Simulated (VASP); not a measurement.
Runs of VASP 6.6.1 on TaC. The structure is that of space group Fm-3m (No. 225), or close to it. The cells are those of the table. 

```csv
task,level,potentials or basis,cell,smearing,gap on the mesh (eV),pressure (GPa)
single point,LDA,"VASP PAW LDA potentials, release 64 (Ta_pv, C)","a = 3.144 Å, angles 60.0°, 2 atoms",fermi-dirac 0.05 eV,none,-6.0
single point,PBE,"VASP PAW PBE potentials, release 64 (Ta_pv, C)","a = 3.144 Å, angles 60.0°, 2 atoms",gaussian 0.019 eV,none,7.2
single point,revPBE,"VASP PAW PBE potentials, release 64 (Ta_pv, C)","a = 3.205 Å, angles 60.0°, 2 atoms",fermi-dirac 0.05 eV,none,-8.3
single point,PBE,"VASP PAW PBE potentials, release 64 (Ta_pv, C)","a = 3.185 Å, angles 60.0°, 2 atoms",fermi-dirac 0.05 eV,none,(b)
single point,LDA,"VASP PAW LDA potentials, release 64 (Ta_pv, C)","a = 3.101 Å, angles 60.0°, 2 atoms",fermi-dirac 0.05 eV,none,8.9
single point,LDA,"VASP PAW LDA potentials, release 64 (Ta_pv, C)","a = 3.123 Å, angles 60.0°, 2 atoms",fermi-dirac 0.05 eV,none,(a)
single point,PBEsol+D4,"VASP PAW PBE potentials, release 64 (Ta_pv, C)","a = 3.131 Å, angles 60.0°, 2 atoms",fermi-dirac 0.05 eV,none,1.0
relaxation of cell and atoms,PBEsol,"VASP PAW PBE potentials, release 64 (Ta_pv, C)","relaxed from a = 3.144 Å, angles 60.0°, 2 atoms",fermi-dirac 0.05 eV,none,0.0
```

Alike in all rows: no spin polarisation; k mesh 10 × 10 × 10; cutoff (eV) 600.

**Question.** Estimate the missing entries.

**Answer.** (a) 1.1; (b) -5.6.

Caveats: spin-orbit coupling is left out, which moves the levels of the heavy elements; the cell stands under tension (at least some runs); the PAW data sets were made with another functional, which shifts forces and pressure a little (at least some runs); the cell stands under pressure (at least some runs).

A k mesh can miss the band edges, and the runs leave out spin-orbit coupling on Ta.

A gap of «none» marks levels without a gap at the run's occupations.

Wall times with 2 atoms in the input: revPBE single point, 11 s; LDA single point (3 runs), 12 to 22 s each; PBE single point (2 runs), 29 to 30 s each; PBEsol+D4 single point, 33 s; PBEsol cell relaxation, 55 s. They ran on one MPI rank of various Intel Xeon processors. Launch command: `mpirun -np 1 vasp_std > vasp.out`. This isn't a like-for-like benchmark. The hosts were shared with other jobs, which can slow a run.
